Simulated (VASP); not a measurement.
A run of VASP 6.6.1:

INCAR

```
  PREC = Accurate
  ENCUT = 520
  EDIFF = 1E-8
  ISMEAR = -1
  SIGMA = 0.08
  LREAL = F
  LASPH = T
  NELM = 60
  ALGO = Normal
  ISIF = 2
  LWAVE = F
  LCHARG = F
  GGA = PS
  LEFG = T
  NBANDS = 12
```

KPOINTS

```
regular mesh
0
Gamma
  16 16 16
```

POSCAR

```
Ta
1.0
   -1.6604479037      1.6604479037      1.6604479037
    1.6604479037     -1.6604479037      1.6604479037
    1.6604479037      1.6604479037     -1.6604479037
Ta
1
Direct
    0.0000000000      0.0000000000      0.0000000000
```

Potentials or basis: VASP PAW PBE potentials, release 64 (Ta_pv).

Command:

```console
$ cat potpaw_PBE.64/Ta_pv/POTCAR > POTCAR
$ mpirun -np 1 vasp_std > vasp.out
```

Hardware: 1 thread of Intel(R) Xeon(R) Platinum 8488C (Sapphire Rapids), on a shared host.

How long does it take, and how much memory?

Run time: 16 s on 1 thread of Intel(R) Xeon(R) Platinum 8488C (Sapphire Rapids), on a shared host, peak memory 0.16 GiB. Counts: scf iterations 13, k points 145.
